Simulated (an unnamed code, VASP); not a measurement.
# HgTe: VASP beside the unnamed code

```
Hg Te
1.0
     0.00000    3.10723    3.10723
     3.10723    0.00000    3.10723
     3.10723    3.10723    0.00000
Hg Te
1 1
Direct
  0.00000 0.00000 0.00000
  0.25000 0.25000 0.25000
```

Alike in both runs: task relaxation of cell and atoms; functional PBE; k mesh 11 × 11 × 11; occupations fermi-dirac, width 0.05 eV; no spin polarisation.

|  | VASP | unnamed code |
| --- | --- | --- |
| version | VASP 6.6.1 | unnamed code |
| potentials or method | VASP PAW PBE potentials, release 64 (Hg, Te) | PAW with the unnamed code's default frozen-core files, scalar-relativistic |
| plane-wave cutoff (eV) | 600 | 420 |
| valence electrons in the cell | 18 | 36 |

|  | VASP | unnamed code | unnamed code less VASP |
| --- | --- | --- | --- |
| relaxed volume (Å³/atom) | 36.87 | 36.79 | -0.081 |
| relaxed cell length with the largest relative difference (Å) | 4.707 | 4.703 | -0.0034 |

VASP's potentials hold 18 valence electrons a cell and the unnamed code's 36, so a difference there can come from the potentials and not from the codes.

Spin-orbit coupling is off throughout. Noted on VASP's run: the volume moved by over 15 %.

Run times:

- unnamed code: 29 s of wall time on 1 thread of an Arm Neoverse V2, started by `dft run input.yaml --threads 1 --pin off --max-ram 2048MiB --backend cpu --events-out ev --progress --plain --runs-dir out`.

Each time is that of a single run on a host shared with other jobs, which can slow it. The unnamed code's time covers its whole relaxation, of 5 steps. The unnamed code was a development build.
